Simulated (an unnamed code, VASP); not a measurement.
CrO2: VASP beside the unnamed code

```xyz
3
Lattice="2.5992 0.0000 0.0000 -1.2996 2.2510 0.0000 0.0000 0.0000 28.8148" Properties=species:S:1:pos:R:3 pbc="T T T"
Cr    0.0000    1.5007    9.0000
O     1.2996    0.7503   10.1450
O     1.2996    0.7503    7.8550
```

Alike in both runs: task single point; functional PBE; k mesh 12 × 12 × 1; occupations fermi-dirac, width 0.02 eV; no spin polarisation.

|  | VASP | unnamed code |
| --- | --- | --- |
| version | VASP 6.6.1 | unnamed code |
| potentials or method | VASP PAW PBE potentials, release 64 (Cr_sv, O) | plane waves, PAW |
| plane-wave cutoff (eV) | 520 | 420 |
| valence electrons in the cell | 26 | 26 |

|  | VASP | unnamed code | unnamed code less VASP |
| --- | --- | --- | --- |
| rms of the force components (eV/Å) | 0.250 | 0.241 | -0.0087 |

Atom by atom the forces differ by 0.009 eV/Å (rms over components).

How long it took:

- unnamed code: 4.5 s of wall time on 2 threads of an AMD EPYC 7R13 (Zen 3), started by `dft run input.yaml --threads 2 --pin off --max-ram 29491MiB --backend cpu --events-out ev --progress --plain --runs-dir out`.

Each run was timed once on a host shared with other jobs, which can slow it. A run may also have computed things that aren't shown. The unnamed code was a development build. These times show the scale of the cost.
